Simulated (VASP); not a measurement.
# GaSb (F-43m) in VASP: notebook, part 2 of 2

VASP 6.6.1. Earlier steps stand in the parts before.

## 4. Single point, HSE06 (strain +2.0%)

POSCAR

```
GaSb
1.0
    0.0000000000      3.1271963739      3.1271963739
    3.1271963739      0.0000000000      3.1271963739
    3.1271963739      3.1271963739      0.0000000000
Ga Sb
1 1
Direct
    0.0000000000      0.0000000000      0.0000000000
    0.2500000000      0.2500000000      0.2500000000
```

INCAR.step1

```
PREC = Accurate
ENCUT = 520
EDIFF = 1E-5
ISMEAR = -1
SIGMA = 0.02
LREAL = F
LASPH = T
NELM = 60
ALGO = Normal
ISIF = 2
LWAVE = T
LCHARG = F
NBANDS = 16
GGA = PE
```

INCAR.step2

```
PREC = Accurate
ENCUT = 520
EDIFF = 1E-7
ISMEAR = -1
SIGMA = 0.02
LREAL = F
LASPH = T
NELM = 60
ALGO = Normal
ISIF = 2
LWAVE = F
LCHARG = F
GGA = PE
LHFCALC = T
HFSCREEN = 0.2079
PRECFOCK = Normal
NBANDS = 16
ISTART = 1
```

KPOINTS

```
Automatic mesh
0
Gamma
  6 6 6
```

Potentials or basis: VASP PAW PBE potentials, release 64 (Ga_d, Sb).

The run is started by

```
$ cat potpaw_PBE.64/Ga_d/POTCAR potpaw_PBE.64/Sb/POTCAR > POTCAR
$ cp INCAR.step1 INCAR
$ mpirun -np 1 vasp_std > vasp.out
$ cp INCAR.step2 INCAR
$ mpirun -np 1 vasp_std > vasp.out
```

OUTCAR:

```text
PREC = Accurate
   ENCUT = 520
   EDIFF = 1E-7
   ISMEAR = -1
   LREAL = F
   LASPH = T
   NELM = 60
   ISIF = 2
   GGA = PE
   LHFCALC = T
   HFSCREEN = 0.2079
   PRECFOCK = Normal
   ISTART = 1

 ion  position               nearest neighbor table
   1  0.000  0.000  0.000-   2 2.71   2 2.71   2 2.71   2 2.71
   2  0.250  0.250  0.250-   1 2.71   1 2.71   1 2.71   1 2.71

  LATTYP: Found a face centered cubic cell.
 ALAT       =     6.2543927478

  Lattice vectors:

 A1 = (   0.0000000000,   3.1271963739,   3.1271963739)
 A2 = (   3.1271963739,   0.0000000000,   3.1271963739)
 A3 = (   3.1271963739,   3.1271963739,   0.0000000000)

Analysis of symmetry for initial positions (statically):
=====================================================================
 Subroutine PRICEL returns:
 Original cell was already a primitive cell.

[... 162 lines left out ...]
  ext. energy  EPLUGINS =         0.00000000
  ---------------------------------------------------
  free energy    TOTEN  =        -8.88603458 eV

  energy without entropy =       -8.88603214  energy(sigma->0) =       -8.88603336

 E-fermi :   3.9980     XC(G=0):  -7.3554

 val. band max:        3.8322212707   @ k =   0.0000   0.0000   0.0000
 cond. band min:       4.1417243344   @ k =   0.0000   0.0000   0.0000
 fundamental gap:      0.3095030637
 Fermi energy:         3.9979630340

 k-point     1 :       0.0000    0.0000    0.0000
  band No.  band energies     occupation
      1     -13.7453      2.00000
      2     -13.7453      2.00000
      3     -13.7453      2.00000
      4     -13.7028      2.00000
      5     -13.7028      2.00000
      6      -8.2577      2.00000
[... 281 lines left out ...]
      3     -13.7286      2.00000
      4     -13.7079      2.00000
      5     -13.7015      2.00000
      6      -5.7766      2.00000
[... 8 lines left out ...]
     15      14.5770      0.00000
     16      15.9230      0.00000

------------------------ aborting loop because EDIFF is reached ----------------------------------------

  FORCE on cell =-STRESS in cart. coord.  units (eV):
  Direction    XX          YY          ZZ          XY          YZ          ZX
  --------------------------------------------------------------------------------------
  -------------------------------------------------------------------------------------
  Total       -1.1730277     -1.1730277     -1.1730277     -0.0000000     -0.0000000      0.0000000
  in kB      -30.7272277    -30.7272277    -30.7272277     -0.0000000     -0.0000000      0.0000000
  external PRESSURE =     -30.7272277 kB  Pullay stress =       0.0000000 kB

 VOLUME and BASIS-vectors are now :
 -----------------------------------------------------------------------------
  energy-cutoff  :      520.00
  volume of cell :       61.16
      direct lattice vectors                 reciprocal lattice vectors
     0.000000000  3.127196374  3.127196374    -0.159887625  0.159887625  0.159887625
     3.127196374  0.000000000  3.127196374     0.159887625 -0.159887625  0.159887625
     3.127196374  3.127196374  0.000000000     0.159887625  0.159887625 -0.159887625

 POSITION                                       TOTAL-FORCE (eV/Angst)
 -----------------------------------------------------------------------------------
      0.00000      0.00000      0.00000         0.000000      0.000000      0.000000
      1.56360      1.56360      1.56360        -0.000000     -0.000000     -0.000000
 -----------------------------------------------------------------------------------
    total drift:                                0.000009     -0.000006      0.000006

  FREE ENERGIE OF THE ION-ELECTRON SYSTEM (eV)
  ---------------------------------------------------
  free  energy   TOTEN  =        -8.8860345829 eV

  energy  without entropy=       -8.8860321396  energy(sigma->0) =       -8.88603336
```

OSZICAR.step1:

```text
N       E                     dE             d eps       ncg     rms          rms(c)
DAV:   1     0.842744020237E+02    0.84274E+02   -0.87155E+03   528   0.137E+03
DAV:   2    -0.618552065112E+00   -0.84893E+02   -0.81452E+02   576   0.295E+02
DAV:   3    -0.726902426539E+01   -0.66505E+01   -0.66333E+01   656   0.660E+01
DAV:   4    -0.738540315387E+01   -0.11638E+00   -0.11636E+00   600   0.963E+00
DAV:   5    -0.738824452819E+01   -0.28414E-02   -0.28413E-02   696   0.137E+00    0.295E+00
DAV:   6    -0.734968110956E+01    0.38563E-01   -0.63208E-02   704   0.375E+00    0.174E+00
DAV:   7    -0.733957751717E+01    0.10104E-01   -0.34605E-02   616   0.145E+00    0.349E-01
DAV:   8    -0.734064717448E+01   -0.10697E-02   -0.43693E-03   664   0.725E-01    0.710E-02
DAV:   9    -0.734114374176E+01   -0.49657E-03   -0.62649E-04   592   0.198E-01    0.285E-02
DAV:  10    -0.734122473254E+01   -0.80991E-04   -0.89263E-05   648   0.510E-02    0.914E-03
DAV:  11    -0.734123255354E+01   -0.78210E-05   -0.14646E-05   544   0.343E-02
   1 F= -.73412326E+01 E0= -.73410557E+01  d E =-.353648E-03
```

It took 2.4 h on 1 thread of Oxide Virtual Turin-like, shared host; peak memory 0.31 GiB.

What came out:

```yaml
Free_energy: -8.8860 eV
Pressure: -3.1 GPa
Band_gap_on_the_k_mesh: 0.31 eV
```

Caveat: the cell differs from its parent crystal (strain +2.0%); the cell stands under tension; the PAW data sets were made with another functional, which shifts forces and pressure a little; spin-orbit coupling is left out, which moves the levels of the heavy elements.

## 5. Overview

```csv
cell,smearing,gap on the mesh (eV),pressure (GPa)
"a = 4.466 Å, angles 60.0°, 2 atoms",fermi-dirac 0.02 eV,0.07,-4.1
"a = 4.162 Å, angles 60.0°, 2 atoms",gaussian 0.01 eV,1.34,8.4
"a = 4.423 Å, angles 60.0°, 2 atoms",fermi-dirac 0.02 eV,0.31,-3.1
```

Alike in all rows: task single point; level HSE06; potentials or basis VASP PAW PBE potentials, release 64 (Ga_d, Sb); no spin polarisation; k mesh 6 × 6 × 6; cutoff (eV) 520.

Caveats: the PAW data sets were made with another functional, which shifts forces and pressure a little; spin-orbit coupling is left out, which moves the levels of the heavy elements; the cell stands under tension (at least some runs); the cell stands under pressure (at least some runs).

Absolute energies hang on the potentials; compare differences alone.
